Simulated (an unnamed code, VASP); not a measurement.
# One calculation of Si15GeC15, two programs

```
CELL_PARAMETERS angstrom
-4.37971 4.37971 -4.37971
4.37971 4.37971 4.37971
4.37971 -4.37971 -4.37971
ATOMIC_POSITIONS crystal
Si 0.99890 0.99905 0.74165
Si 0.98551 0.24784 0.49905
Si 0.99953 0.50000 0.24407
Si 0.00049 0.74407 0.99855
Si 0.24769 0.98566 0.49905
Si 0.24594 0.50225 0.99976
Si 0.25554 0.75530 0.75621
Si 0.49985 0.99969 0.24407
Si 0.50210 0.24609 0.99976
Si 0.51540 0.51555 0.76149
Si 0.50271 0.74626 0.50055
Si 0.74392 0.00064 0.99855
Si 0.75514 0.25569 0.75621
Si 0.74611 0.50286 0.50055
Si 0.75699 0.75714 0.25725
Ge 0.25171 0.25186 0.25917
C 0.00350 0.25080 0.75006
C 0.00403 0.50171 0.49979
C 0.00004 0.75381 0.24984
C 0.25065 0.00365 0.75005
C 0.98913 0.98928 0.99149
C 0.25192 0.50880 0.25412
C 0.25062 0.75152 0.00024
C 0.50156 0.00418 0.49979
C 0.50865 0.25206 0.25411
C 0.49665 0.49680 0.99629
C 0.49688 0.74682 0.74549
C 0.75366 0.00020 0.24984
C 0.75137 0.25077 0.00024
C 0.74666 0.49702 0.74549
C 0.75023 0.75039 0.49865
```

Alike in both runs: functional PBE; k mesh 1 × 1 × 1; occupations fermi-dirac, width 0.01 eV; no spin polarisation.

The unnamed code relaxed the structure, and its values are those at the end. VASP's run is a single point on that final structure, the one shown.

|  | VASP | unnamed code |
| --- | --- | --- |
| version | VASP 6.6.1 | unnamed code |
| potentials or method | VASP PAW PBE potentials, release 64 (Si, Ge_d, C), cutoff 520 eV | plane-wave PAW DFT |
| valence electrons in the cell | 134 | 134 |

VASP gave:

```
rms of the force components (eV/Å) : 0.008
```

Q: What did the unnamed code give for the same quantities?

A: rms of the force components (eV/Å): 0.005.

Cost of the runs:

|  | unnamed code | VASP |
| --- | --- | --- |
| wall time | 10 s | not given |
| run on | 8 threads | 1 core |
| processor | Intel Xeon Platinum 8375C (Ice Lake) | Intel Xeon 8259CL |
| launch command | `dft run input.yaml --threads 8 --pin off --max-ram 19783MiB --backend cpu --events-out ev --progress --plain --runs-dir out` | `mpirun -np 1 vasp_gam > vasp.out` |

Each time is that of a single run on a shared host, so it is rough. The unnamed code's time covers its whole relaxation, of 9 steps. The unnamed code was a development build. These times show the scale of the cost.
